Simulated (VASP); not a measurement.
# Li (Im-3m) in VASP: notebook

Li is run at these levels: PBEsol, PBE; tasks: vibrations by perturbation theory, elastic constants, single point.

Program: VASP 6.6.1. These are calculated values, not measurements. Logs are shortened: lines on timing, memory, paths and dates and some standing lists are left out, and cuts for length are marked.

### Step 1. The cell of the first run

The structure is cubic, space group Im-3m (No. 229). Conventional cell: a = 3.509 Å, b = 3.509 Å, c = 3.509 Å, α = 90.00°, β = 90.00°, γ = 90.00°. Within 4.0 Å of Li (site symmetry m-3m) lie 14 Li at 3.04 to 3.51 Å.

### Step 2. Vibrations by perturbation theory, PBEsol

INCAR

```
SYSTEM = Li
PREC = Accurate
ENCUT = 750
EDIFF = 1E-8
ISMEAR = -1
SIGMA = 0.05
LREAL = .FALSE.
LASPH = .TRUE.
NELM = 120
ALGO = Normal
ISIF = 2
LWAVE = .FALSE.
LCHARG = .TRUE.
GGA = PS
NBANDS = 8
IBRION = 8
NSW = 1
GGA_COMPAT = .FALSE.
```

KPOINTS

```
Automatic mesh
0
G
  8 8 8
  0 0 0
```

POSCAR

```
Li
1.0
   -1.7546500000      1.7546500000      1.7546500000
    1.7546500000     -1.7546500000      1.7546500000
    1.7546500000      1.7546500000     -1.7546500000
Li
1
Direct
    0.0000000000      0.0000000000      0.0000000000
```

Potentials or basis: VASP PAW PBE potentials, release 64 (Li_sv).

Run with:

```
> cat potpaw_PBE.64/Li_sv/POTCAR > POTCAR
> mpirun -np 1 vasp_std > vasp.out
```

OUTCAR:

```text
SYSTEM = Li
   PREC = Accurate
   ENCUT = 750
   EDIFF = 1E-8
   ISMEAR = -1
   LREAL = .FALSE.
   LASPH = .TRUE.
   NELM = 120
   ISIF = 2
   GGA = PS
   IBRION = 8
   NSW = 1

 ion  position               nearest neighbor table
   1  0.000  0.000  0.000-

  LATTYP: Found a body centered cubic cell.
 ALAT       =     3.5093000000

  Lattice vectors:

 A1 = (  -1.7546500000,   1.7546500000,   1.7546500000)
 A2 = (   1.7546500000,  -1.7546500000,   1.7546500000)
 A3 = (   1.7546500000,   1.7546500000,  -1.7546500000)

Analysis of symmetry for initial positions (statically):
=====================================================================
 Subroutine PRICEL returns:
 Original cell was already a primitive cell.

 Routine SETGRP: Setting up the symmetry group for a
 body centered cubic supercell.

 Subroutine GETGRP returns: Found 48 space group operations
 (whereof 48 operations were pure point group operations)
 out of a pool of 48 trial point group operations.

The static configuration has the point symmetry O_h .

Analysis of symmetry for dynamics (positions and initial velocities):
=====================================================================
 Subroutine PRICEL returns:
 Original cell was already a primitive cell.

 Routine SETGRP: Setting up the symmetry group for a
 body centered cubic supercell.

 Subroutine GETGRP returns: Found 48 space group operations
 (whereof 48 operations were pure point group operations)
 out of a pool of 48 trial point group operations.

The dynamic configuration has the point symmetry O_h .

 Subroutine INISYM returns: Found 48 space group operations
 (whereof 48 operations are pure point group operations),
 and found     1 'primitive' translations

----------------------------------------------------------------------------------------

                                     Primitive cell

  volume of cell :      21.6088

  direct lattice vectors                    reciprocal lattice vectors
    -1.754650000  1.754650000  1.754650000     0.000000000  0.284957114  0.284957114
     1.754650000 -1.754650000  1.754650000     0.284957114  0.000000000  0.284957114
     1.754650000  1.754650000 -1.754650000     0.284957114  0.284957114  0.000000000

  length of vectors
     3.039142950  3.039142950  3.039142950     0.402990215  0.402990215  0.402990215

  position of ions in fractional coordinates (direct lattice)
     0.000000000  0.000000000  0.000000000

  ion indices of the primitive-cell ions
   primitive index   ion index
                 1           1

----------------------------------------------------------------------------------------

 KPOINTS: Automatic mesh

Automatic generation of k-mesh.
 Grid dimensions read from file:
 generate k-points for:    8    8    8

 Generating k-lattice:

  Cartesian coordinates                     Fractional coordinates (reciprocal lattice)
     0.000000000  0.035619639  0.035619639     0.125000000  0.000000000  0.000000000
     0.035619639  0.000000000  0.035619639     0.000000000  0.125000000  0.000000000
     0.035619639  0.035619639  0.000000000     0.000000000  0.000000000  0.125000000

  Length of vectors
     0.050373777  0.050373777  0.050373777

  Shift w.r.t. Gamma in fractional coordinates (k-lattice)
     0.000000000  0.000000000  0.000000000

 Subroutine IBZKPT returns following result:
 ===========================================

 Found     29 irreducible k-points:

 Following reciprocal coordinates:
            Coordinates               Weight
[... 56 lines left out ...]
   EMIN   =  10.00;   EMAX   =-10.00  energy-range for DOS
   EFERMI =   0.00;   METHOD = LEGACY
   ISMEAR =    -1;   SIGMA  =   0.05  broadening in eV -4-tet -1-fermi 0-gaus
   EFERMI_NEDOS =   21; number of points for ismear=-14 and -15
   IALGO  =     38    algorithm
   IMIX   =      4    mixing-type and parameters
     AMIX     =   0.40;   BMIX     =  1.00
     AMIX_MAG =   1.60;   BMIX_MAG =  1.00
  volume/ion in A,a.u.               =      21.61       145.82
  Fermi-wavevector in a.u.,A,eV,Ry     =   0.847692  1.601906  9.776898  0.718582
  Thomas-Fermi vector in A             =   1.963238
   LORBIT       =      0    0 simple, 1 ext, 2 COOP (PROOUT), +10 PAW based schemes
   GGA     = PS    functional components
   LHFCALC =     F    Hartree Fock is set to
   AEXX    =    0.0000 exact exchange contribution
   IVDW    =     0    specifies the selected vdW correction
   LEPSILON=     F    determine dielectric tensor
   LRPA    =     F    only Hartree local field effects (RPA)
 non-spin polarized calculation
  energy-cutoff  :      750.00
  volume of cell :       21.61
 maximum number of plane-waves:      1048
   NGX = 13   NGY = 13   NGZ = 13

--------------------------------------- Ionic step        1  -------------------------------------------

 number of electron       2.9999999 magnetization

 Free energy of the ion-electron system (eV)
  ---------------------------------------------------
  ext. energy  EPLUGINS =         0.00000000
  ---------------------------------------------------
  free energy    TOTEN  =        -1.95547441 eV

  energy without entropy =       -1.94789627  energy(sigma->0) =       -1.95168534

 E-fermi :   0.4926     XC(G=0):  -6.8636

 val. band max:        0.4190889880   @ k =   0.2500   0.2500   0.0000
 cond. band min:       0.5510541894   @ k =   0.3750   0.1250   0.0000
 fundamental gap:      0.1319652014
 Fermi energy:         0.4925799519

 k-point     1 :       0.0000    0.0000    0.0000
  band No.  band energies     occupation
      1     -45.5617      2.00000
      2      -3.0267      2.00000
      3      14.4398      0.00000
      4      14.4398      0.00000
      5      14.4398      0.00000
      6      19.0275      0.00000
      7      19.0275      0.00000
      8      19.0275      0.00000
[... 243 lines left out ...]
 k-point    24 :      -0.3750    0.3750    0.2500
  band No.  band energies     occupation
      1     -45.5423      2.00000
      2       0.7926      0.00494
      3       6.1096      0.00000
      4       7.5692      0.00000
      5      10.8421      0.00000
      6      12.7246      0.00000
      7      17.0145      0.00000
      8      20.0142      0.00000

 [... further k-points ...]

------------------------ aborting loop because EDIFF is reached ----------------------------------------

  FORCE on cell =-STRESS in cart. coord.  units (eV):
  Direction    XX          YY          ZZ          XY          YZ          ZX
  --------------------------------------------------------------------------------------
  -------------------------------------------------------------------------------------
  Total       -0.1173225     -0.1173225     -0.1173225      0.0000000      0.0000000      0.0000000
  in kB       -8.6988233     -8.6988233     -8.6988233      0.0000000      0.0000000      0.0000000
  external PRESSURE =      -8.6988233 kB  Pullay stress =       0.0000000 kB

 VOLUME and BASIS-vectors are now :
 -----------------------------------------------------------------------------
  energy-cutoff  :      750.00
  volume of cell :       21.61
      direct lattice vectors                 reciprocal lattice vectors
    -1.754650000  1.754650000  1.754650000     0.000000000  0.284957114  0.284957114
     1.754650000 -1.754650000  1.754650000     0.284957114  0.000000000  0.284957114
     1.754650000  1.754650000 -1.754650000     0.284957114  0.284957114  0.000000000

 POSITION                                       TOTAL-FORCE (eV/Angst)
 -----------------------------------------------------------------------------------
      0.00000      0.00000      0.00000         0.000000      0.000000     -0.000000
 -----------------------------------------------------------------------------------
    total drift:                               -0.000000     -0.000000     -0.000000

  FREE ENERGIE OF THE ION-ELECTRON SYSTEM (eV)
  ---------------------------------------------------
  free  energy   TOTEN  =        -1.9554744111 eV

  energy  without entropy=       -1.9478962712  energy(sigma->0) =       -1.95168534

[... ionic steps 2 to 3 ...]

--------------------------------------- Ionic step        4  -------------------------------------------

 Free energy of the ion-electron system (eV)
  ---------------------------------------------------
  ---------------------------------------------------
  free energy    TOTEN  =        -0.17819394 eV

  energy without entropy =       -0.17819394

------------------------ aborting loop because EDIFF is reached ----------------------------------------

 INTERNAL STRAIN TENSOR  FOR ION    1  DIRECTION 1   (eV/Angst):
 -----------------------------------------------------------------------------
     0.00542 -0.00000 -0.00000
     0.00000  0.00610 -0.00000
     0.00000 -0.00000  0.00610

 INTERNAL STRAIN TENSOR FOR ION    1 for displacements in x,y,z  (eV/Angst):
          X           Y           Z          XY          YZ          ZX
  --------------------------------------------------------------------------------
  x     0.00000     0.00000     0.00000     0.00000     0.00000     0.00000
  y     0.00000     0.00000     0.00000     0.00000     0.00000     0.00000
  z     0.00000     0.00000     0.00000     0.00000     0.00000     0.00000

 SECOND DERIVATIVES (NOT SYMMETRIZED)
 ------------------------------------
               1X          1Y          1Z
  1X     0.031513    0.000000    0.000000
  1Y     0.000000    0.031513    0.000000
  1Z     0.000000    0.000000    0.031513

 Eigenvectors and eigenvalues of the dynamical matrix
 ----------------------------------------------------

   1 f/i=    1.048177 THz     6.585893 2PiTHz   34.963437 cm-1     4.334912 meV
             X         Y         Z           dx          dy          dz
      0.000000  0.000000  0.000000     1.000000    0.000000    0.000000

   2 f/i=    1.048177 THz     6.585893 2PiTHz   34.963437 cm-1     4.334912 meV
             X         Y         Z           dx          dy          dz
      0.000000  0.000000  0.000000     0.000000    1.000000    0.000000

   3 f/i=    1.048177 THz     6.585893 2PiTHz   34.963437 cm-1     4.334912 meV
             X         Y         Z           dx          dy          dz
      0.000000  0.000000  0.000000     0.000000    0.000000    1.000000

--------------------------------------------------------------------------------------------------------

 ELASTIC MODULI CONTR FROM IONIC RELAXATION (kBar)
 Direction    XX          YY          ZZ          XY          YZ          ZX
 --------------------------------------------------------------------------------
 XX           0.0000      0.0000      0.0000      0.0000      0.0000      0.0000
 YY           0.0000      0.0000      0.0000      0.0000      0.0000      0.0000
 ZZ           0.0000      0.0000      0.0000      0.0000      0.0000      0.0000
 XY           0.0000      0.0000      0.0000      0.0000      0.0000      0.0000
 YZ           0.0000      0.0000      0.0000      0.0000      0.0000      0.0000
 ZX           0.0000      0.0000      0.0000      0.0000      0.0000      0.0000
 --------------------------------------------------------------------------------
```

It took 64 s on 1 thread of Intel Xeon 8259CL, shared host; peak memory 0.18 GiB.

Caveat: some modes are imaginary; the PAW data sets were made with another functional, which shifts forces and pressure a little.

### Step 3. Elastic constants, PBEsol

INCAR

```
PREC     = Accurate       # precision mode
ENCUT    = 600            # plane-wave cutoff, eV
EDIFF    = 1E-8           # SCF threshold, eV
ISMEAR   = -1             # smearing method
SIGMA    = 0.05           # smearing width, eV
LREAL    = F              # projectors in reciprocal space
LASPH    = T              # aspherical terms in the spheres
NELM     = 100            # most SCF steps
ALGO     = Normal         # electronic algorithm
ISIF     = 3              # what is computed and relaxed
LWAVE    = F              # write WAVECAR
LCHARG   = F              # write CHGCAR
GGA      = PS             # functional
NBANDS   = 8              # bands
IBRION   = 6              # ionic algorithm
NFREE    = 2            
POTIM    = 0.015          # step
NSW      = 1              # ionic steps
```

KPOINTS

```
regular mesh
0
Gamma
  8 8 8
```

POSCAR is that of step 2.

Potentials or basis: VASP PAW PBE potentials, release 64 (Li_sv).

Run with:

```
> cat potpaw_PBE.64/Li_sv/POTCAR > POTCAR
> mpirun -np 1 vasp_std > vasp.out
```

OUTCAR:

```text
PREC = Accurate
   ENCUT = 600
   EDIFF = 1E-8
   ISMEAR = -1
   LREAL = F
   LASPH = T
   NELM = 100
   ISIF = 3
   GGA = PS
   IBRION = 6
   NFREE = 2
   POTIM = 0.015
   NSW = 1

 ion  position               nearest neighbor table
   1  0.000  0.000  0.000-

  LATTYP: Found a body centered cubic cell.
 ALAT       =     3.5093000000

  Lattice vectors:

 A1 = (  -1.7546500000,   1.7546500000,   1.7546500000)
 A2 = (   1.7546500000,  -1.7546500000,   1.7546500000)
 A3 = (   1.7546500000,   1.7546500000,  -1.7546500000)

Analysis of symmetry for initial positions (statically):
=====================================================================
 Subroutine PRICEL returns:
 Original cell was already a primitive cell.
[... 667 lines left out ...]
  z    -0.00000     0.00000     0.00000    -0.00000     0.00000    -0.00000

 INTERNAL STRAIN TENSORS FROM DISPLACED ATOMS
 ============================================

 INTERNAL STRAIN TENSOR FOR ION    1 for displacements in x,y,z  (eV/Angst):
          X           Y           Z          XY          YZ          ZX
  --------------------------------------------------------------------------------
  x     0.00000     0.00000     0.00000     0.00000     0.00000     0.00000
  y     0.00000     0.00000     0.00000     0.00000     0.00000     0.00000
  z     0.00000     0.00000     0.00000     0.00000     0.00000     0.00000

 Eigenvectors and eigenvalues of the dynamical matrix
 ----------------------------------------------------

   1 f/i=    0.000000 THz     0.000000 2PiTHz    0.000000 cm-1     0.000000 meV
             X         Y         Z           dx          dy          dz
      0.000000  0.000000  0.000000     1.000000    0.000000    0.000000

   2 f/i=    0.000000 THz     0.000000 2PiTHz    0.000000 cm-1     0.000000 meV
             X         Y         Z           dx          dy          dz
      0.000000  0.000000  0.000000     0.000000    1.000000    0.000000

   3 f/i=    0.000000 THz     0.000000 2PiTHz    0.000000 cm-1     0.000000 meV
             X         Y         Z           dx          dy          dz
      0.000000  0.000000  0.000000     0.000000    0.000000    1.000000

--------------------------------------------------------------------------------------------------------

 ELASTIC MODULI CONTR FROM IONIC RELAXATION (kBar)
 Direction    XX          YY          ZZ          XY          YZ          ZX
 --------------------------------------------------------------------------------
 XX           0.0000      0.0000      0.0000      0.0000      0.0000      0.0000
 YY           0.0000      0.0000      0.0000      0.0000      0.0000      0.0000
 ZZ           0.0000      0.0000      0.0000      0.0000      0.0000      0.0000
 XY           0.0000      0.0000      0.0000      0.0000      0.0000      0.0000
 YZ           0.0000      0.0000      0.0000      0.0000      0.0000      0.0000
 ZX           0.0000      0.0000      0.0000      0.0000      0.0000      0.0000
 --------------------------------------------------------------------------------

 TOTAL ELASTIC MODULI (kBar)
 Direction    XX          YY          ZZ          XY          YZ          ZX
 --------------------------------------------------------------------------------
 XX          59.2352    136.5409    136.5409     -0.0000      0.0000     -0.0000
 YY         136.5409     59.2352    136.5409     -0.0000     -0.0000      0.0000
 ZZ         136.5409    136.5409     59.2352     -0.0000      0.0000      0.0000
 XY          -0.0000     -0.0000     -0.0000    -75.5838     -0.0000      0.0000
 YZ           0.0000     -0.0000      0.0000     -0.0000    -75.5838     -0.0000
 ZX          -0.0000      0.0000      0.0000      0.0000     -0.0000    -75.5838
 --------------------------------------------------------------------------------
```

OSZICAR:

```text
N       E                     dE             d eps       ncg     rms          rms(c)
DAV:   1    -0.852536770219E-01   -0.85254E-01   -0.71722E+02   464   0.278E+02
DAV:   2    -0.193190626862E+01   -0.18467E+01   -0.18105E+01   672   0.348E+01
DAV:   3    -0.195716538590E+01   -0.25259E-01   -0.25230E-01   496   0.368E+00
[... 155 lines left out ...]
DAV:   4    -0.195515222412E+01   -0.22919E-06   -0.24554E-07   512   0.379E-03    0.554E-04
DAV:   5    -0.195515220250E+01    0.21623E-07   -0.12490E-08   656   0.772E-04    0.806E-05
DAV:   6    -0.195515221977E+01   -0.17274E-07   -0.62274E-10   384   0.224E-04    0.310E-05
DAV:   7    -0.195515223120E+01   -0.11430E-07   -0.70492E-11   256   0.712E-05    0.161E-06
DAV:   8    -0.195515223159E+01   -0.38889E-09   -0.27316E-11   240   0.424E-05
  15 F= -.19551522E+01 E0= -.19513457E+01  d E =-.761314E-02
```

stdout:

```text
POSCAR found type information on POSCAR Li
 POSCAR found :  1 types and       1 ions
 scaLAPACK will be used
 -----------------------------------------------------------------------------
|                                                                             |
|                                                                             |
|     You enforced a specific xc type in the INCAR file but a different       |
|     I HOPE YOU KNOW WHAT YOU ARE DOING!                                     |
|                                                                             |
 -----------------------------------------------------------------------------

 LDA part: xc-table for (Slater+PW92), standard interpolation
 POSCAR, INCAR and KPOINTS ok, starting setup
 FFT: planning ... GRIDC
 FFT: planning ... GRID_SOFT
 FFT: planning ... GRID
 WAVECAR not read
 entering main loop
 Found     1 degrees of freedom:
 Adding 6 more for cell shape distortion
 Finite differences POTIM= 0.01500 DOF=   7
 bond charge predicted
 Finite differences progress:
 bond charge predicted
 Finite differences progress:
 bond charge predicted
 Finite differences progress:
 bond charge predicted
 Finite differences progress:
 bond charge predicted
 Finite differences progress:
 bond charge predicted
 Finite differences progress:
 bond charge predicted
 Finite differences progress:
 bond charge predicted
 Finite differences progress:
 bond charge predicted
 Finite differences progress:
 bond charge predicted
 Finite differences progress:
 bond charge predicted
 Finite differences progress:
 bond charge predicted
 Finite differences progress:
 bond charge predicted
 Finite differences progress:
 bond charge predicted
 Finite differences progress:
```

It took 2.3 min on 1 thread of AMD EPYC 7R43 (Zen 3), shared host; peak memory 0.14 GiB.

What came out:

```
Elastic constants C11, C12, C44 : 5, 13, -8 GPa
Voigt bulk modulus              : 10 GPa
```

Elastic tensor in Voigt notation (GPa, in the Cartesian axes of the cell as first typed):
```
 5 13 13  0  0  0
13  5 13  0  0  0
13 13  5  0  0  0
 0  0  0 -8  0  0
 0  0  0  0 -8  0
 0  0  0  0  0 -8
```

Clamped-ion elastic tensor (GPa):
```
 5 13 13  0  0  0
13  5 13  0  0  0
13 13  5  0  0  0
 0  0  0 -8  0  0
 0  0  0  0 -8  0
 0  0  0  0  0 -8
```

Pressure term: the cell is under a tension of 0.87 GPa (a pressure of −0.87 GPa), the mean of the first three numbers on OUTCAR's first "in kB" line. That line isn't among those quoted here. By convention, VASP's IBRION = 6 tables give the curvature of the energy in logarithmic strain, while the moduli and stability follow from the slopes of stress against strain. In a stressed cell the two differ by the pressure in the nine constants of the upper-left block (C11, C12, …, C33). So 0.87 GPa was taken from those nine, and the others, such as C44, are unchanged. That makes C11 5 GPa in place of 6, and the Voigt bulk modulus 10 GPa in place of 11. The table in the OUTCAR excerpt is as VASP printed it.

Caveat: the cutoff is under 1.25 times the usual one of these potentials, so pressure, stress and relaxed cells hold a basis-set (Pulay) error; the elastic tensor has a negative eigenvalue, so either the cell is unstable as it stands or the mesh is too thin; the PAW data sets were made with another functional, which shifts forces and pressure a little.

[end of part 1 of 2]
